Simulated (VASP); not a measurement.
A run of VASP 6.6.1 is set up as follows.

INCAR

```
SYSTEM = BAsH2
  PREC = Accurate
  ENCUT = 420
  EDIFF = 1E-6
  ISMEAR = 0
  SIGMA = 0.02
  LREAL = .False.
  LASPH = .True.
  NELM = 120
  ALGO = Normal
  ISIF = 2
  LWAVE = .False.
  LCHARG = .False.
  LDIPOL = .True.
  IDIPOL = 3
  DIPOL = 0.5 0.5 0.498
  GGA = PE
  IVDW = 12
  NBANDS = 13
  GGA_COMPAT = .False.
  NELMDL = -8
```

Contents of KPOINTS:

```
Automatic mesh
0
Gamma
  9 9 1
  0 0 0
```

Contents of POSCAR:

```
BAsH2
1.0
    3.3990000000      0.0000000000      0.0000000000
   -1.6995000000      2.9436203475      0.0000000000
    0.0000000000      0.0000000000     32.0000000000
B As H
1 1 2
Direct
    0.3333333333      0.6666666667      0.5105695626
    0.6666666667      0.3333333333      0.4899862482
    0.3333333333      0.6666666667      0.5521782191
    0.6666666667      0.3333333333      0.4373657191
```

Potentials or basis: VASP PAW PBE potentials, release 64 (B, As, H).

The run is started by

```bash
$ cat potpaw_PBE.64/B/POTCAR potpaw_PBE.64/As/POTCAR potpaw_PBE.64/H/POTCAR > POTCAR
$ mpirun -np 1 vasp_std > vasp.out
```

(1) Predict the largest force.

(2) Predict the dispersion energy per atom.

Results:

(1) 1.952 eV/Å.

(2) -0.093 eV.

The PBE+D3(BJ) single point behind this (4 atoms in its input) took 82 s on one MPI rank of Intel Xeon (Emerald Rapids). The host was shared with other jobs, which can slow a run.
